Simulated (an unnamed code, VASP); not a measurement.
# Fe: VASP beside the unnamed code

The input INCAR:

```
SYSTEM = Fe
PREC = Accurate ; ENCUT = 520
EDIFF = 1E-6 ; ISMEAR = -1
SIGMA = 0.05 ; LREAL = .False.
LASPH = .True. ; NELM = 150
ALGO = Normal ; ISIF = 2
LWAVE = .False. ; LCHARG = .False.
MAGMOM = 0 0 2.579 0 0 2.579 ; LORBIT = 11
LSORBIT = .True. ; GGA_COMPAT = .False.
LORBMOM = .True. ; LMAXMIX = 4
GGA = PE ; NBANDS = 28
```

Contents of KPOINTS:

```
Automatic mesh
0
Gamma
  14 14 7
  0 0 0
```

The input POSCAR:

```
Fe
1.0
    2.5176572888      0.0000000000      0.0000000000
   -1.2588286444      2.1803551701      0.0000000000
    0.0000000000      0.0000000000      4.3745395415
Fe
2
Direct
    0.3333333333      0.6666666667      0.2500000000
    0.6666666667      0.3333333333      0.7500000000
```

Input for the unnamed code:

```yaml
crystal:
  lattice:
    - [2.5176572888, 0.0, 0.0]
    - [-1.2588286444, 2.1803551701, 0.0]
    - [0.0, 0.0, 4.3745395415]
  atoms:
    - { symbol: Fe, position: [0.3333333333, 0.6666666667, 0.25], spin: 2.579, spin_axis: [0, 0, 1] }
    - { symbol: Fe, position: [0.6666666667, 0.3333333333, 0.75], spin: 2.579, spin_axis: [0, 0, 1] }
hamiltonian:
  xc: pbe
  pseudopotentials:
    kind: paw_fr
    paw:
      Fe: "pseudopotentials/Fe.paw"
basis:
  ecutwfc: 420
  fft_grid_basis: typed
kpoints:
  mp_grid: { grid: [14, 14, 7], shift: [0, 0, 0] }
magnetization:
  noncollinear: true
  spin_orbit: true
scf:
  occupations: { method: fermi_dirac, width: 0.05 }
output:
  write_density: true
  write_potential: true
  elf: true
  volumetric_format: npy
```

Alike in both runs: task single point; functional PBE; k mesh 14 × 14 × 7; occupations fermi-dirac, width 0.05 eV; non-collinear spin, spin-orbit coupling.

```csv
,VASP,unnamed code
version,VASP 6.6.1,unnamed code
potentials or method,"VASP PAW PBE potentials, release 64 (Fe)","plane waves (420 eV) with PAW, fully relativistic with spin-orbit coupling"
plane-wave cutoff (eV),520,420
valence electrons in the cell,16,32
```

|  | VASP | unnamed code | unnamed code less VASP |
| --- | --- | --- | --- |
| net moment per atom (μB) | 2.55 | 2.54 | -0.004 |

VASP's potentials hold 16 valence electrons a cell and the unnamed code's 32, so a difference there can come from the potentials and not from the codes.

Run times:

|  | VASP | unnamed code |
| --- | --- | --- |
| wall time | not given | 77 s |
| run on | 1 core | 1 thread |
| processor | Intel Xeon 6975P-C (Granite Rapids) | Intel Xeon Platinum 8259CL (Skylake/Cascade Lake) |
| launch command | `mpirun -np 1 vasp_ncl > vasp.out` | `dft run input.yaml --threads 1 --pin off --max-ram 3584MiB --backend cpu --events-out ev --progress --plain --runs-dir out` |

Each run was timed once on a host shared with other jobs, which can slow it. A run may also have computed things that aren't shown. The unnamed code was a development build.
